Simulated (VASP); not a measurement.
# MoSe2 in VASP: further runs

Runs on MoSe2. Level: PBE+D3(BJ). Tasks: single point.

Program: VASP 6.6.1. These are calculated values, not measurements. Logs are shortened: lines on timing, memory, paths and dates and some standing lists are left out, and cuts for length are marked.

### 1 The cell of the first run

The cell holds a slab with vacuum, 3 atoms: a = 3.370 Å, b = 3.370 Å, c = 32.683 Å, α = 90.00°, β = 90.00°, γ = 120.00°.

### 2 Single point, PBE+D3(BJ)

INCAR

```
PREC = Accurate
ENCUT = 400
EDIFF = 1E-6
ISMEAR = 0
SIGMA = 0.02
LREAL = False
LASPH = True
NELM = 120
ALGO = Normal
ISIF = 2
LWAVE = False
LCHARG = True
LDIPOL = True
IDIPOL = 3
DIPOL = 0.5 0.5 0.500
GGA = PE
IVDW = 12
LELF = True
LVHAR = True
LVACPOTAV = True
NBANDS = 20
GGA_COMPAT = False
NELMDL = -8
```

KPOINTS

```
regular mesh
0
Gamma
  9 9 1
```

POSCAR

```
MoSe2
1.0
    3.3700000000      0.0000000000      0.0000000000
   -1.6850000000      2.9185056108      0.0000000000
    0.0000000000      0.0000000000     32.6832869434
Se Mo
2 1
Direct
    0.3333333333      0.6666666667      0.4487391438
    0.3333333333      0.6666666667      0.5512380144
    0.0000000000      0.0000000000      0.4999876484
```

Potentials or basis: VASP PAW PBE potentials, release 64 (Se, Mo_sv).

The run is started by

```sh
$ cat potpaw_PBE.64/Se/POTCAR potpaw_PBE.64/Mo_sv/POTCAR > POTCAR
$ mpirun -np 1 vasp_std > vasp.out
```

OUTCAR:

```text
PREC = Accurate
   ENCUT = 400
   EDIFF = 1E-6
   ISMEAR = 0
   LREAL = False
   LASPH = True
   NELM = 120
   ISIF = 2
   GGA = PE
   IVDW = 12
   NELMDL = -8
 IVDW          = 12

 ion  position               nearest neighbor table
   1  0.333  0.667  0.449-   3 2.57   3 2.57   3 2.57
   2  0.333  0.667  0.551-   3 2.57   3 2.57   3 2.57
   3  0.000  0.000  0.500-   1 2.57   1 2.57   1 2.57   2 2.57   2 2.57   2 2.57

  LATTYP: Found a hexagonal cell.
 ALAT       =     3.3700000000
 C/A-ratio  =     9.6983047310

  Lattice vectors:

 A1 = (   3.3700000000,   0.0000000000,   0.0000000000)
 A2 = (  -1.6850000000,   2.9185056108,   0.0000000000)
 A3 = (   0.0000000000,   0.0000000000,  32.6832869434)

Analysis of symmetry for initial positions (statically):
=====================================================================
 Subroutine PRICEL returns:
 Original cell was already a primitive cell.

 Routine SETGRP: Setting up the symmetry group for a
 hexagonal supercell.

 Subroutine GETGRP returns: Found 12 space group operations
 (whereof  6 operations were pure point group operations)
 out of a pool of 24 trial point group operations.

The static configuration has the point symmetry C_3v.
 The point group associated with its full space group is D_3h.

Analysis of symmetry for dynamics (positions and initial velocities):
=====================================================================
 Subroutine PRICEL returns:
 Original cell was already a primitive cell.

 Routine SETGRP: Setting up the symmetry group for a
 hexagonal supercell.

 Subroutine GETGRP returns: Found 12 space group operations
 (whereof  6 operations were pure point group operations)
 out of a pool of 24 trial point group operations.

The dynamic configuration has the point symmetry C_3v.
 The point group associated with its full space group is D_3h.

 Subroutine INISYM returns: Found 12 space group operations
 (whereof  6 operations are pure point group operations),
 and found     1 'primitive' translations

----------------------------------------------------------------------------------------

                                     Primitive cell

  volume of cell :     321.4520

  direct lattice vectors                    reciprocal lattice vectors
     3.370000000  0.000000000  0.000000000     0.296735905  0.171320555  0.000000000
    -1.685000000  2.918505611  0.000000000     0.000000000  0.342641109  0.000000000
     0.000000000  0.000000000 32.683286943     0.000000000  0.000000000  0.030596678

  length of vectors
     3.370000000  3.370000000 32.683286943     0.342641109  0.342641109  0.030596678

  position of ions in fractional coordinates (direct lattice)
     0.333333333  0.666666667  0.448739144
     0.333333333  0.666666667  0.551238014
     0.000000000  0.000000000  0.499987648

  ion indices of the primitive-cell ions
   primitive index   ion index
                 1           1
                 2           2
                 3           3

----------------------------------------------------------------------------------------

 KPOINTS: regular mesh

Automatic generation of k-mesh.
 Grid dimensions read from file:
 generate k-points for:    9    9    1

 Generating k-lattice:

  Cartesian coordinates                     Fractional coordinates (reciprocal lattice)
     0.032970656  0.019035617  0.000000000     0.111111111  0.000000000  0.000000000
     0.000000000  0.038071234  0.000000000     0.000000000  0.111111111  0.000000000
     0.000000000  0.000000000  0.030596678     0.000000000  0.000000000  1.000000000

  Length of vectors
     0.038071234  0.038071234  0.030596678

  Shift w.r.t. Gamma in fractional coordinates (k-lattice)
     0.000000000  0.000000000  0.000000000

 Subroutine IBZKPT returns following result:
 ===========================================

 Found     12 irreducible k-points:

 Following reciprocal coordinates:
            Coordinates               Weight
  0.000000  0.000000  0.000000      1.000000
  0.111111  0.000000  0.000000      6.000000
  0.222222 -0.000000  0.000000      6.000000
  0.333333  0.000000  0.000000      6.000000
  0.444444 -0.000000  0.000000      6.000000
  0.111111  0.111111  0.000000      6.000000
  0.222222  0.111111  0.000000     12.000000
  0.333333  0.111111  0.000000     12.000000
  0.444444  0.111111  0.000000      6.000000
  0.222222  0.222222  0.000000      6.000000
  0.333333  0.222222  0.000000     12.000000
  0.333333  0.333333  0.000000      2.000000
   k-points           NKPTS =     12   k-points in BZ     NKDIM =     12   number of bands    NBANDS=     20
   number of dos      NEDOS =    301   number of ions     NIONS =      3
   total plane-waves  NPLWV = 124416
   dimension x,y,z NGX =    24 NGY =   24 NGZ =  216
   dimension x,y,z NGXF=    48 NGYF=   48 NGZF=  432
   ions per type =               2   1
   NGX,Y,Z   is equivalent  to a cutoff of  11.84, 11.84, 10.99 a.u.
   NGXF,Y,Z  is equivalent  to a cutoff of  23.68, 23.68, 21.97 a.u.
 SYSTEM =  unknown system
   PREC   = accura    normal or accurate (medium, high low for compatibility)
   ISTART =      0    job   : 0-new  1-cont  2-samecut
   ICHARG =      2    charge: 1-file 2-atom 10-const
   ISPIN  =      1    spin polarized calculation?
   LNONCOLLINEAR =      F non collinear calculations
   LSORBIT =      F    spin-orbit coupling
   LASPH  =      T    aspherical Exc in radial PAW
   ENCUT  =  400.0 eV  29.40 Ry    5.42 a.u.   5.50  5.50 53.30*2*pi/ulx,y,z
   NELM   =    120;   NELMIN=  2; NELMDL= -8     # of ELM steps
   EDIFF  = 0.1E-05   stopping-criterion for ELM
   LREAL  =      F    real-space projection
   EDIFFG = 0.1E-04   stopping-criterion for IOM
   NSW    =      0    number of steps for IOM
   IBRION =     -1    ionic relax: 0-MD 1-quasi-New 2-CG
   NFREE  =      0    steps in history (QN), initial steepest desc. (CG)
   ISIF   =      2    stress and relaxation
   ISYM   =      2    0-nonsym 1-usesym 2-fastsym
   POTIM  = 0.5000    time-step for ionic-motion
   TEBEG  =    0.0;   TEEND  =   0.0 temperature during run
   PSTRESS=    0.0 pullay stress
   NELECT =      26.0000    total number of electrons
   NUPDOWN=      -1.0000    fix difference up-down
   EMIN   =  10.00;   EMAX   =-10.00  energy-range for DOS
   EFERMI =   0.00;   METHOD = LEGACY
   ISMEAR =     0;   SIGMA  =   0.02  broadening in eV -4-tet -1-fermi 0-gaus
   EFERMI_NEDOS =   21; number of points for ismear=-14 and -15
   IALGO  =     38    algorithm
   IMIX   =      4    mixing-type and parameters
     AMIX     =   0.40;   BMIX     =  1.00
     AMIX_MAG =   1.60;   BMIX_MAG =  1.00
  volume/ion in A,a.u.               =     107.15       723.09
  Fermi-wavevector in a.u.,A,eV,Ry     =   0.707990  1.337907  6.819921  0.501250
  Thomas-Fermi vector in A             =   1.794186
   LORBIT       =      0    0 simple, 1 ext, 2 COOP (PROOUT), +10 PAW based schemes
   GGA     = PE    functional components
   LHFCALC =     F    Hartree Fock is set to
   AEXX    =    0.0000 exact exchange contribution
   IVDW    =    12    specifies the selected vdW correction
   LEPSILON=     F    determine dielectric tensor
   LRPA    =     F    only Hartree local field effects (RPA)
 non-spin polarized calculation
 Gauss-broadening in eV      SIGMA  =   0.02
  energy-cutoff  :      400.00
  volume of cell :      321.45
 maximum number of plane-waves:      5951
 NGX is ok and might be reduce to    24
   NGX = 11   NGY = 11   NGZ =107

 dipolmoment           0.000000      0.000000      0.000000 electrons x Angstroem

 number of electron      26.0000000 magnetization

 dipolmoment           0.000000      0.000000     -0.000431 electrons x Angstroem

 Free energy of the ion-electron system (eV)
  ---------------------------------------------------
  ext. energy  EPLUGINS =         0.00000000
  ---------------------------------------------------
  free energy    TOTEN  =       -19.96434234 eV

  energy without entropy =      -19.96434234  energy(sigma->0) =      -19.96434234

 E-fermi :  -3.0753     XC(G=0):  -2.4125

 val. band max:       -3.2067374142   @ k =   0.3333   0.3333   0.0000
 cond. band min:      -1.8717769066   @ k =   0.3333   0.3333   0.0000
 fundamental gap:      1.3349605075
 Fermi energy:        -3.0753454007

 k-point     1 :       0.0000    0.0000    0.0000
  band No.  band energies     occupation
      1     -64.0933      2.00000
      2     -38.2062      2.00000
      3     -38.0869      2.00000
      4     -38.0869      2.00000
      5     -17.1727      2.00000
      6     -16.2163      2.00000
[... 12 lines left out ...]
     19       1.7914      0.00000
     20       2.1639      0.00000

 k-point     2 :       0.1111    0.0000    0.0000
  band No.  band energies     occupation
      1     -64.0913      2.00000
      2     -38.2013      2.00000
      3     -38.1107      2.00000
      4     -38.0924      2.00000
      5     -17.0219      2.00000
      6     -16.1336      2.00000
[... 12 lines left out ...]
     19       2.0176      0.00000
     20       2.4042      0.00000

 k-point     3 :       0.2222   -0.0000    0.0000
  band No.  band energies     occupation
      1     -64.0863      2.00000
      2     -38.1890      2.00000
      3     -38.1706      2.00000
      4     -38.1063      2.00000
      5     -16.6096      2.00000
      6     -15.9084      2.00000
[... 12 lines left out ...]
     19       2.6492      0.00000
     20       3.0589      0.00000

 k-point     4 :       0.3333    0.0000    0.0000
  band No.  band energies     occupation
      1     -64.0805      2.00000
      2     -38.2381      2.00000
      3     -38.1750      2.00000
      4     -38.1221      2.00000
      5     -16.0691      2.00000
      6     -15.6186      2.00000
[... 153 lines left out ...]
 k-point    11 :       0.3333    0.2222    0.0000
  band No.  band energies     occupation
      1     -64.0750      2.00000
      2     -38.2579      2.00000
      3     -38.1807      2.00000
      4     -38.1618      2.00000
      5     -15.4846      2.00000
      6     -15.2957      2.00000
[... 12 lines left out ...]
     19       4.4933      0.00000
     20       5.0607      0.00000

 k-point    12 :       0.3333    0.3333    0.0000
  band No.  band energies     occupation
      1     -64.0740      2.00000
      2     -38.2388      2.00000
      3     -38.2145      2.00000
      4     -38.1593      2.00000
      5     -15.3706      2.00000
      6     -15.2283      2.00000
[... 12 lines left out ...]
     19       3.5344      0.00000
     20       5.6482      0.00000

------------------------ aborting loop because EDIFF is reached ----------------------------------------

 vacuum level on the upper side and lower side of the slab       (xc-potential included)        -0.119        -0.114

 Edisp (eV)   -0.98716

 E8    (eV) :    -0.4542

  FORCE on cell =-STRESS in cart. coord.  units (eV):
  Direction    XX          YY          ZZ          XY          YZ          ZX
  --------------------------------------------------------------------------------------
  -------------------------------------------------------------------------------------
  Total      -2.61258    -2.61258    -1.56735     0.00000     0.00000     0.00000
  in kB     -13.02157   -13.02157    -7.81196     0.00000     0.00000     0.00000
  external pressure =      -11.29 kB  Pullay stress =        0.00 kB

 VOLUME and BASIS-vectors are now :
 -----------------------------------------------------------------------------
  energy-cutoff  :      400.00
  volume of cell :      321.45
      direct lattice vectors                 reciprocal lattice vectors
     3.370000000  0.000000000  0.000000000     0.296735905  0.171320555  0.000000000
    -1.685000000  2.918505611  0.000000000     0.000000000  0.342641109  0.000000000
     0.000000000  0.000000000 32.683286943     0.000000000  0.000000000  0.030596678

 POSITION                                       TOTAL-FORCE (eV/Angst)
 -----------------------------------------------------------------------------------
     -0.00000      1.94567     14.66627        -0.000000     -0.000000      0.431925
     -0.00000      1.94567     18.01627        -0.000000      0.000000     -0.431925
      0.00000      0.00000     16.34124         0.000000      0.000000      0.000000
 -----------------------------------------------------------------------------------
    total drift:                                0.000000     -0.000000     -0.047554

  FREE ENERGIE OF THE ION-ELECTRON SYSTEM (eV)
  ---------------------------------------------------
  free  energy   TOTEN  =       -20.9515031440 eV

  energy  without entropy=      -20.9515031440  energy(sigma->0) =      -20.95150314

 vacuum level on the upper side and lower side of the slab         2.148         2.156
```

Run time: 69 s. Hardware: 1 thread of Intel Xeon Platinum 8559C (Emerald Rapids), shared host; peak memory 0.36 GiB.

What came out:

| Property | Result |
| --- | --- |
| Free energy | -20.9515 eV |
| Largest force | 0.432 eV/Å |
| Band gap on the k mesh | 1.33 eV |
| Dispersion energy per atom | -0.329 eV |
| Ionisation potential of the upper face | 5.35 eV |

Forces in eV/Å, atoms in the order of the input:
```
Se   0.000  0.000  0.432
Se   0.000  0.000 -0.432
Mo   0.000  0.000  0.000
```

### 3 Single point, PBE+D3(BJ)

INCAR

```
SYSTEM = MoSe2
PREC = Accurate
ENCUT = 400
EDIFF = 1E-6
ISMEAR = 0
SIGMA = 0.02
LREAL = .FALSE.
LASPH = .TRUE.
NELM = 120
ALGO = Normal
ISIF = 2
LWAVE = .FALSE.
LCHARG = .TRUE.
LDIPOL = .TRUE.
IDIPOL = 3
DIPOL = 0.5 0.5 0.500
GGA = PE
IVDW = 12
LELF = .TRUE.
LVHAR = .TRUE.
LVACPOTAV = .TRUE.
NBANDS = 20
GGA_COMPAT = .FALSE.
NELMDL = -8
```

KPOINTS

```
regular mesh
0
G
  9 9 1
  0 0 0
```

POSCAR

```
MoSe2
1.0
    3.3700000000      0.0000000000      0.0000000000
   -1.6850000000      2.9185056108      0.0000000000
    0.0000000000      0.0000000000     32.6832869434
Se Mo
2 1
Direct
    0.3333333333      0.6666666667      0.4469645365
    0.3333333333      0.6666666667      0.5530126218
    0.0000000000      0.0000000000      0.4999876162
```

Potentials or basis: VASP PAW PBE potentials, release 64 (Se, Mo_sv).

The run is started by

```sh
$ cat potpaw_PBE.64/Se/POTCAR potpaw_PBE.64/Mo_sv/POTCAR > POTCAR
$ mpirun -np 1 vasp_std > vasp.out
```

Wall time 71 s (1 thread of Intel Xeon Platinum 8559C (Emerald Rapids), shared host); peak memory 0.36 GiB.

It converged, with:

```yaml
Free_energy: -20.8535 eV
Largest_force: 1.235 eV/Å
Band_gap_on_the_k_mesh: 1.39 eV
Dispersion_energy_per_atom: -0.325 eV
Ionisation_potential_of_the_upper_face: 5.26 eV
```

Forces on the atoms (eV/Å):
```
Se   0.000  0.000  1.235
Se   0.000  0.000 -1.235
Mo   0.000  0.000  0.000
```

Levels at points of the mesh, in eV from the valence-band top:
| k point | band 10 | band 11 | band 12 | band 13 | band 14 | band 15 | band 16 | band 17 |
| --- | --- | --- | --- | --- | --- | --- | --- | --- |
| (0.00, 0.00, 0.00) | -1.88 | -1.03 | -1.03 | -0.35 | 2.60 | 2.60 | 2.72 | 2.72 |

### 4 Single point, PBE+D3(BJ)

This run uses another cell than the first one.

INCAR

```
SYSTEM = MoSe2
PREC     = Accurate       ! precision mode
ENCUT    = 400            ! plane-wave cutoff, eV
EDIFF    = 1E-6           ! SCF threshold, eV
ISMEAR   = 0              ! smearing method
SIGMA    = 0.02           ! smearing width, eV
LREAL    = .False.        ! projectors in reciprocal space
LASPH    = .True.         ! aspherical terms in the spheres
NELM     = 120            ! most SCF steps
ALGO     = Normal         ! electronic algorithm
ISIF     = 2              ! what is computed and relaxed
LWAVE    = .False.        ! write WAVECAR
LCHARG   = .False.        ! write CHGCAR
LDIPOL   = .True.       
IDIPOL   = 3            
DIPOL    = 0.5 0.5 0.500
GGA      = PE             ! functional
IVDW     = 12             ! dispersion correction
NBANDS   = 20             ! bands
GGA_COMPAT= .False.      
NELMDL   = -8
```

KPOINTS

```
regular mesh
0
Gamma
  9 9 1
  0 0 0
```

POSCAR

```
MoSe2
1.0
    3.4130000000      0.0000000000      0.0000000000
   -1.7065000000      2.9557447031      0.0000000000
    0.0000000000      0.0000000000     32.6832869434
Se Mo
2 1
Direct
    0.3333333333      0.6666666667      0.4514010548
    0.3333333333      0.6666666667      0.5485761035
    0.0000000000      0.0000000000      0.4999876968
```

The run is started by

```sh
$ cat potpaw_PBE.64/Se/POTCAR potpaw_PBE.64/Mo_sv/POTCAR > POTCAR
$ mpirun -np 1 vasp_std > vasp.out
```

It took 70 s on 1 thread of Intel Xeon Platinum 8559C (Emerald Rapids), shared host; peak memory 0.36 GiB.

The run converged. Its results:

| Quantity | Value |
| --- | --- |
| Free energy | -20.8657 eV |
| Largest force | 0.777 eV/Å |
| Band gap on the k mesh | 0.86 eV (least direct gap 1.14 eV) |
| Dispersion energy per atom | -0.327 eV |

Forces on the atoms (eV/Å):
```
Se   0.000  0.000 -0.777
Se   0.000  0.000  0.777
Mo   0.000  0.000  0.000
```

Levels at points of the mesh, in eV from the valence-band top:
```tsv
k point	band 11	band 12	band 13	band 14	band 15	band 16
(0.00, 0.00, 0.00)	-1.65	-1.51	0.00	2.50	2.50	2.87
```

(Continued in part 2 of 2.)
